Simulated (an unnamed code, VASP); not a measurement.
# Two plane-wave programs on ZnO

```
Zn O
1.0
     1.43323   -3.52708    0.00000
     1.43323    3.52708    0.00000
     0.00000    0.00000    2.83849
Zn O
1 1
Direct
  0.00000 0.00000 0.00000
  0.50000 0.50000 0.50000
```

Alike in both runs: task relaxation of cell and atoms; functional LDA; k mesh 10 × 10 × 9; occupations fermi-dirac, width 0.05 eV; no spin polarisation.

```csv
,VASP,unnamed code
version,VASP 6.6.1,unnamed code
potentials or method,"VASP PAW LDA potentials, release 64 (Zn, O)",unnamed-code PAW
plane-wave cutoff (eV),600,420
valence electrons in the cell,18,18
```

```tsv
	VASP	unnamed code	unnamed code less VASP
gap on the k mesh at the Fermi level, each at its own relaxed structure (eV)	none	none	-
relaxed volume (Å³/atom)	11.20	11.22	+0.012
relaxed length of the cell vector where the two differ most in proportion (Å)	3.188	3.205	+0.0161
```

LDA's correlation is that of Perdew and Zunger in VASP and of Perdew and Wang (1992) in the unnamed code. A gap of «none» marks a metal or a gap that the smearing closes.

Noted on VASP's run: the volume moved by over 15 %. Noted on the unnamed code's run: the volume moved by over 15 %; the plane-wave basis is chosen anew once the cell has moved, so the energies of steps on either side of that aren't comparable.

Cost of the runs:

|  | VASP | unnamed code |
| --- | --- | --- |
| wall time | not given | 40 s |
| run on | 1 core | 2 threads |
| processor | Intel Xeon 8259CL | Intel Xeon Platinum 8259CL (Skylake/Cascade Lake) |
| launch command | `mpirun -np 1 vasp_std > vasp.out` | `dft run input.yaml --threads 2 --pin off --max-ram 5632MiB --backend cpu --events-out ev --progress --plain --runs-dir out` |

Each time is that of a single run on a shared host, so it is rough. The unnamed code's time covers its whole relaxation, of 12 steps. The unnamed code was a development build.
